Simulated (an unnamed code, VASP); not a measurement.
Two plane-wave programs on ScAl3

Contents of INCAR:

```
PREC = Accurate ; ENCUT = 520
EDIFF = 1E-6 ; ISMEAR = 0
SIGMA = 0.1 ; LREAL = F
LASPH = T ; NELM = 80
ALGO = Normal ; ISIF = 2
LWAVE = F ; LCHARG = T
GGA = PE ; LELF = T
LVHAR = T ; NBANDS = 18
```

Contents of KPOINTS:

```
regular mesh
0
Gamma
  10 10 10
```

POSCAR

```
ScAl3
1.0
    4.1218171207      0.0000000000      0.0000000000
    0.0000000000      4.1218171207      0.0000000000
    0.0000000000      0.0000000000      4.1218171207
Sc Al
1 3
Direct
    0.0000000000      0.0000000000      0.0000000000
    0.5000000000      0.0000000000      0.5000000000
    0.0000000000      0.5000000000      0.5000000000
    0.5000000000      0.5000000000      0.0000000000
```

Input for the unnamed code:

```yaml
crystal:
  lattice:
    - [4.1218171207, 0.0, 0.0]
    - [0.0, 4.1218171207, 0.0]
    - [0.0, 0.0, 4.1218171207]
  atoms:
    - { symbol: Sc, position: [0.0, 0.0, 0.0] }
    - { symbol: Al, position: [0.5, 0.0, 0.5] }
    - { symbol: Al, position: [0.0, 0.5, 0.5] }
    - { symbol: Al, position: [0.5, 0.5, 0.0] }
basis:
  ecutwfc: 420
kpoints:
  mp_grid: { grid: [10, 10, 10] }
hamiltonian:
  xc: pbe
scf:
  occupations: { method: gaussian, width: 0.1 }
output:
  forces: true
  stress: true
  eigenvalues: true
```

Alike in both runs: task single point; functional PBE; k mesh 10 × 10 × 10; occupations gaussian, width 0.1 eV; no spin polarisation.

```csv
,VASP,unnamed code
version,VASP 6.6.1,unnamed code
potentials or method,"VASP PAW PBE potentials, release 64 (Sc_sv, Al)","scalar-relativistic, plane waves, PAW"
plane-wave cutoff (eV),520,420
valence electrons in the cell,20,20
```

|  | VASP | unnamed code | unnamed code less VASP |
| --- | --- | --- | --- |
| gap on the k mesh at the Fermi level (eV) | none | none | - |
| pressure (GPa) | -1.0 | -1.0 | -0.01 |

A gap of «none» marks a metal or a gap that the smearing closes. The functional is the same, so the differences come from potentials, cutoffs and numerics.
